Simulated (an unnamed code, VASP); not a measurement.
# One calculation of Cs2SnI6, two programs

```
Sn Cs I
1.0
     0.00000    5.88377    5.88377
     5.88377    0.00000    5.88377
     5.88377    5.88377    0.00000
Sn Cs I
1 2 6
Direct
  0.00000 0.00000 0.00000
  0.25000 0.25000 0.25000
  0.75000 0.75000 0.75000
  0.75500 0.24500 0.24500
  0.24500 0.75500 0.24500
  0.24500 0.75500 0.75500
  0.75500 0.24500 0.75500
  0.24500 0.24500 0.75500
  0.75500 0.75500 0.24500
```

Alike in both runs: task single point; functional PBEsol; k mesh 3 × 3 × 3; occupations fermi-dirac, width 0.0318 eV; no spin polarisation.

|  | VASP | unnamed code |
| --- | --- | --- |
| version | VASP 6.6.1 | unnamed code |
| potentials or method | VASP PAW PBE potentials, release 64 (Sn_d, Cs_sv, I) | PAW plane waves |
| plane-wave cutoff (eV) | 500 | 420 |
| valence electrons in the cell | 74 | 134 |

```tsv
	VASP	unnamed code	unnamed code less VASP
pressure (GPa)	-0.5	-0.5	-0.02
rms of the force components (eV/Å)	0.011	0.012	+0.0019
```

VASP's potentials were made for PBE, not for PBEsol. Atom by atom the forces differ by 0.002 eV/Å (rms over components). VASP's potentials hold 74 valence electrons a cell and the unnamed code's 134, so a difference there can come from the potentials and not from the codes.

Neither program's run includes spin-orbit coupling.

Run times:

|  | VASP | unnamed code |
| --- | --- | --- |
| wall time | not given | 2.8 s |
| run on | 1 core | 1 thread |
| processor | Intel Xeon 6975P-C (Granite Rapids) | AMD EPYC 9R45 (Zen 5) |
| launch command | `mpirun -np 1 vasp_std > vasp.out` | `dft run input.yaml --threads 1 --pin off --max-ram 2560MiB --backend cpu --events-out ev --progress --plain --runs-dir out` |

Each run was timed once on a host shared with other jobs, which can slow it. A run may also have computed things that aren't shown. The unnamed code was a development build.
